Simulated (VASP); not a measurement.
# TiPdSe2 (P-3m1) in VASP: single point with PBE

Aim: the single point of TiPdSe2 with PBE.

All numbers are computed with VASP 6.6.1; they aren't measurements. Logs are shortened: lines on timing, memory, paths and dates and some standing lists are left out, and cuts for length are marked.

**1. The cell of the first run**

It takes space group P-3m1 (No. 164, trigonal). The conventional cell has a = 3.700 Å, b = 3.700 Å, c = 6.229 Å, α = 90.00°, β = 90.00°, γ = 120.00°. Within 3.4 Å of Ti (site symmetry -3m) lie 6 Se at 2.61 Å and 2 Pd at 3.11 Å. Pd (site symmetry -3m) has 6 Se at 2.68 Å and 2 Ti at 3.11 Å within 3.5 Å. Se (site symmetry 3m) has 3 Ti at 2.61 Å and 3 Pd at 2.68 Å within 3.4 Å.

The cell was generated, and may not be a known phase.

**2. Single point, PBE, collinear spin**

INCAR

```
SYSTEM = TiPdSe2
  ALGO = Normal
  EDIFF = 1E-6
  ENCUT = 500
  GGA = PE
  GGA_COMPAT = .FALSE.
  ISIF = 2
  ISMEAR = 0
  ISPIN = 2
  LASPH = .TRUE.
  LCHARG = .TRUE.
  LELF = .TRUE.
  LMAXMIX = 4
  LORBIT = 11
  LREAL = .FALSE.
  LVHAR = .TRUE.
  LWAVE = .FALSE.
  MAGMOM = 1 0 0 0
  NBANDS = 29
  NELM = 200
  PREC = Accurate
  SIGMA = 0.15
```

KPOINTS

```
k-points
0
G
  4 4 2
  0 0 0
```

POSCAR

```
TiPdSe2
1.0
    3.6995372472     -0.0000000029      0.0000000000
   -1.8497686211      3.2038932397      0.0000000000
    0.0000000000      0.0000000000      6.2292994762
Ti Pd Se
1 1 2
Direct
    0.0000000000      0.0000000000      0.5000000000
    0.0000000000      0.0000000000      0.0000000000
    0.6666666667      0.3333333333      0.7405755025
    0.3333333333      0.6666666667      0.2594244975
```

Potentials or basis: VASP PAW PBE potentials, release 64 (Ti_sv, Pd, Se).

The run is started by

```sh
> cat potpaw_PBE.64/Ti_sv/POTCAR potpaw_PBE.64/Pd/POTCAR potpaw_PBE.64/Se/POTCAR > POTCAR
> mpirun -np 1 vasp_std > vasp.out
```

OUTCAR:

```text
SYSTEM = TiPdSe2
   EDIFF = 1E-6
   ENCUT = 500
   GGA = PE
   ISIF = 2
   ISMEAR = 0
   ISPIN = 2
   LASPH = .TRUE.
   LORBIT = 11
   LREAL = .FALSE.
   NELM = 200
   PREC = Accurate

 ion  position               nearest neighbor table
   1  0.000  0.000  0.500-   3 2.61   4 2.61   4 2.61   3 2.61   3 2.61   4 2.61   2 3.11   2 3.11

   2  0.000  0.000  0.000-   3 2.68   4 2.68   4 2.68   3 2.68   3 2.68   4 2.68   1 3.11   1 3.11

   3  0.667  0.333  0.741-   1 2.61   1 2.61   1 2.61   2 2.68   2 2.68   2 2.68
   4  0.333  0.667  0.259-   1 2.61   1 2.61   1 2.61   2 2.68   2 2.68   2 2.68

  LATTYP: Found a hexagonal cell.
 ALAT       =     3.6995372472
 C/A-ratio  =     1.6838050437

  Lattice vectors:

 A1 = (   3.6995372472,  -0.0000000029,   0.0000000000)
 A2 = (  -1.8497686211,   3.2038932397,   0.0000000000)
 A3 = (   0.0000000000,   0.0000000000,   6.2292994762)

Analysis of symmetry for initial positions (statically):
=====================================================================
 Subroutine PRICEL returns:
 Original cell was already a primitive cell.

 Routine SETGRP: Setting up the symmetry group for a
 hexagonal supercell.

 Subroutine GETGRP returns: Found 12 space group operations
 (whereof 12 operations were pure point group operations)
 out of a pool of 24 trial point group operations.

The static configuration has the point symmetry D_3d.

Analysis of symmetry for dynamics (positions and initial velocities):
=====================================================================
 Subroutine PRICEL returns:
 Original cell was already a primitive cell.

 Routine SETGRP: Setting up the symmetry group for a
 hexagonal supercell.

 Subroutine GETGRP returns: Found 12 space group operations
 (whereof 12 operations were pure point group operations)
 out of a pool of 24 trial point group operations.

The dynamic configuration has the point symmetry D_3d.

Analysis of structural, dynamic, and magnetic symmetry:
=====================================================================
 Subroutine PRICEL returns:
 Original cell was already a primitive cell.

 Routine SETGRP: Setting up the symmetry group for a
 hexagonal supercell.

 Subroutine GETGRP returns: Found 12 space group operations
 (whereof 12 operations were pure point group operations)
 out of a pool of 24 trial point group operations.

The overall configuration has the point symmetry D_3d.

[... 111 lines left out ...]
   LHFCALC =     F    Hartree Fock is set to
   AEXX    =    0.0000 exact exchange contribution
   IVDW    =     0    specifies the selected vdW correction
   LEPSILON=     F    determine dielectric tensor
   LRPA    =     F    only Hartree local field effects (RPA)
 spin polarized calculation
 Gauss-broadening in eV      SIGMA  =   0.15
  energy-cutoff  :      500.00
  volume of cell :       73.84
 maximum number of plane-waves:      1884
 NGX is ok and might be reduce to    28
   NGX = 13   NGY = 13   NGZ = 23

 number of electron      34.0000009 magnetization      -0.0062858

 number of electron      34.0000009 magnetization       0.0067429

 Free energy of the ion-electron system (eV)
  ---------------------------------------------------
  ext. energy  EPLUGINS =         0.00000000
  ---------------------------------------------------
  free energy    TOTEN  =       -23.09305454 eV

  energy without entropy =      -23.05082850  energy(sigma->0) =      -23.07194152

 E-fermi :   7.4730     XC(G=0): -11.0774

 val. band max:        7.4500654660   @ k =   0.0000   0.0000   0.5000
 cond. band min:       7.5535890557   @ k =   0.2500   0.0000   0.0000
 fundamental gap:      0.1035235897
 Fermi energy:         7.4730317549

 spin component 1

 k-point     1 :       0.0000    0.0000    0.0000
  band No.  band energies     occupation
      1     -50.3317      1.00000
      2     -26.6206      1.00000
      3     -26.5703      1.00000
      4     -26.5703      1.00000
      5      -7.5177      1.00000
      6      -6.2310      1.00000
[... 245 lines left out ...]
     28      16.2325      0.00000
     29      16.7004      0.00000
 Fermi energy:         7.4730317549

 spin component 2

 k-point     1 :       0.0000    0.0000    0.0000
  band No.  band energies     occupation
      1     -50.3255      1.00000
      2     -26.6146      1.00000
      3     -26.5640      1.00000
      4     -26.5640      1.00000
      5      -7.5177      1.00000
      6      -6.2312      1.00000
[... 245 lines left out ...]
     28      16.2339      0.00000
     29      16.7022      0.00000

------------------------ aborting loop because EDIFF is reached ----------------------------------------

  FORCE on cell =-STRESS in cart. coord.  units (eV):
  Direction    XX          YY          ZZ          XY          YZ          ZX
  --------------------------------------------------------------------------------------
  -------------------------------------------------------------------------------------
  Total        0.0086140      0.0086140     -0.0966329     -0.0000000     -0.0000000      0.0000000
  in kB        0.1869189      0.1869189     -2.0968671     -0.0000000     -0.0000000      0.0000000
  external PRESSURE =      -0.5743431 kB  Pullay stress =       0.0000000 kB

 VOLUME and BASIS-vectors are now :
 -----------------------------------------------------------------------------
  energy-cutoff  :      500.00
  volume of cell :       73.84
      direct lattice vectors                 reciprocal lattice vectors
     3.699537247 -0.000000003  0.000000000     0.270304077  0.156060131  0.000000000
    -1.849768621  3.203893240  0.000000000     0.000000000  0.312120263  0.000000000
     0.000000000  0.000000000  6.229299476     0.000000000  0.000000000  0.160531694

 POSITION                                       TOTAL-FORCE (eV/Angst)
 -----------------------------------------------------------------------------------
      0.00000      0.00000      3.11465        -0.000000     -0.000000     -0.000000
      0.00000      0.00000      0.00000        -0.000000     -0.000000     -0.000000
      1.84977      1.06796      4.61327         0.000000     -0.000000     -0.013734
      0.00000      2.13593      1.61603         0.000000      0.000000      0.013734
 -----------------------------------------------------------------------------------
    total drift:                               -0.000000     -0.000000      0.000000

  FREE ENERGIE OF THE ION-ELECTRON SYSTEM (eV)
  ---------------------------------------------------
  free  energy   TOTEN  =       -23.0930545439 eV

  energy  without entropy=      -23.0508285026  energy(sigma->0) =      -23.07194152

 total charge

# of ion       s       p       d       tot
------------------------------------------
    1        2.150   6.112   1.909  10.172
    2        0.343   0.368   8.654   9.365
    3        1.445   2.358   0.068   3.871
    4        1.445   2.358   0.068   3.871
--------------------------------------------------
tot          5.384  11.195  10.699  27.278

 magnetization (x)

# of ion       s       p       d       tot
------------------------------------------
    1        0.000   0.000   0.007   0.007
    2        0.000   0.000  -0.000  -0.000
    3        0.000  -0.000   0.000  -0.000
    4        0.000  -0.000   0.000  -0.000
--------------------------------------------------
tot          0.000  -0.001   0.007   0.007
```

stdout:

```text
POSCAR found type information on POSCAR TiPdSe
 POSCAR found :  3 types and       4 ions
 scaLAPACK will be used
 LDA part: xc-table for (Slater+PW92), standard interpolation
 POSCAR, INCAR and KPOINTS ok, starting setup
 FFT: planning ... GRIDC
 FFT: planning ... GRID_SOFT
 FFT: planning ... GRID
 WAVECAR not read
 entering main loop
```

Wall time 43 s (1 thread of Intel Xeon 8481C, shared host); peak memory 0.22 GiB.

Results:

* Free energy: -23.0931 eV
* Pressure: -0.1 GPa
* Largest force: 0.014 eV/Å
* Band gap on the k mesh: 0.10 eV (least direct gap 0.14 eV)
* Net moment: 0.01 μB per cell
* Valence electrons inside the program's atomic spheres: Ti 10.17; Pd 9.37; Se 3.87

Forces in eV/Å, atoms in the order of the input:
```
Ti   0.000  0.000  0.000
Pd   0.000  0.000  0.000
Se   0.000  0.000 -0.014
Se   0.000  0.000  0.014
```

Levels at points of the mesh, in eV from the valence-band top:
Spin up:
```tsv
k point	band 15	band 16	band 17	band 18	band 19	band 20
(0.00, 0.00, 0.00)	-1.61	-1.37	-1.37	0.24	0.24	1.10
(0.50, 0.00, 0.00)	-1.90	-1.30	-1.17	0.42	0.91	1.15
(0.00, 0.00, 0.50)	-2.34	-0.01	-0.01	0.29	0.43	0.43
(0.50, 0.00, 0.50)	-1.80	-0.74	-0.38	0.31	0.89	1.07
```
Spin down:
| k point | band 13 | band 14 | band 15 | band 16 | band 17 | band 18 | band 19 | band 20 | band 21 | band 22 |
| --- | --- | --- | --- | --- | --- | --- | --- | --- | --- | --- |
| (0.00, 0.00, 0.00) | -1.76 | -1.76 | -1.61 | -1.37 | -1.37 | 0.25 | 0.25 | 1.10 | 2.71 | 3.07 |
| (0.50, 0.00, 0.00) | -3.01 | -2.06 | -1.90 | -1.30 | -1.17 | 0.43 | 0.92 | 1.15 | 2.49 | 3.12 |
| (0.00, 0.00, 0.50) | -2.64 | -2.64 | -2.34 | 0.00 | 0.00 | 0.29 | 0.43 | 0.43 | 2.41 | 2.41 |
| (0.50, 0.00, 0.50) | -3.05 | -2.06 | -1.80 | -0.73 | -0.38 | 0.31 | 0.89 | 1.08 | 2.00 | 2.67 |

Caveat: the k points lie up to 0.50 Å⁻¹ apart. A k mesh can miss the band edges.
